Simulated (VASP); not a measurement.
# Lu3AlN4: single point with PBE

Crystal: Lu3AlN4.

```
CELL_PARAMETERS angstrom
5.73344 0.00000 0.00000
0.00000 5.73344 0.00000
0.00000 0.00000 3.38652
ATOMIC_POSITIONS crystal
Lu 0.50000 0.50000 0.83016
Lu 0.50000 0.00000 0.31737
Lu 0.00000 0.50000 0.31737
Al 0.00000 0.00000 0.63988
N 0.24179 0.24179 0.61414
N 0.75821 0.75821 0.61414
N 0.75821 0.24179 0.61414
N 0.24179 0.75821 0.61414
```

The cell was generated, and may not be a known phase.

```
Program             : VASP 6.6.1
Task                : single point
Functional          : PBE
Potentials or basis : VASP PAW PBE potentials, release 64 (Lu, Al, N)
Cutoff              : 600 eV
k mesh              : 3 × 3 × 3
Occupations         : gaussian, width 0.15 eV
Spin                : no spin polarisation
```

The pressure is 0.5 GPa, the largest force is 0.077 eV/Å and the band gap on the k mesh is 0.03 eV (least direct gap 0.27 eV).

Forces in eV/Å, atoms in the order of the input:
```
Lu   0.000  0.000  0.049
Lu   0.000  0.000 -0.077
Lu   0.000  0.000 -0.077
Al   0.000  0.000 -0.029
N   -0.029 -0.029  0.034
N    0.029  0.029  0.034
N    0.029 -0.029  0.034
N   -0.029  0.029  0.034
```

Stress tensor (GPa, compression positive):
```
0.63 0.00 0.00
0.00 0.63 0.00
0.00 0.00 0.24
```

Levels at points of the mesh, in eV from the valence-band top:
| k point | band 47 | band 48 | band 49 | band 50 | band 51 | band 52 |
| --- | --- | --- | --- | --- | --- | --- |
| (0.00, 0.00, 0.00) | -0.54 | -0.23 | -0.23 | 0.03 | 2.28 | 2.34 |

Wall time 86 s on 1 thread of Intel(R) Xeon(R) Processor (Emerald Rapids), with other jobs on the host, peak memory 0.27 GiB.

Caveat: the k points lie up to 0.62 Å⁻¹ apart; the smearing spreads over this small gap; semilocal functionals underestimate gaps, and a narrow one can read as zero; spin-orbit coupling is left out, which moves the levels of the heavy elements. A k mesh can miss the band edges.
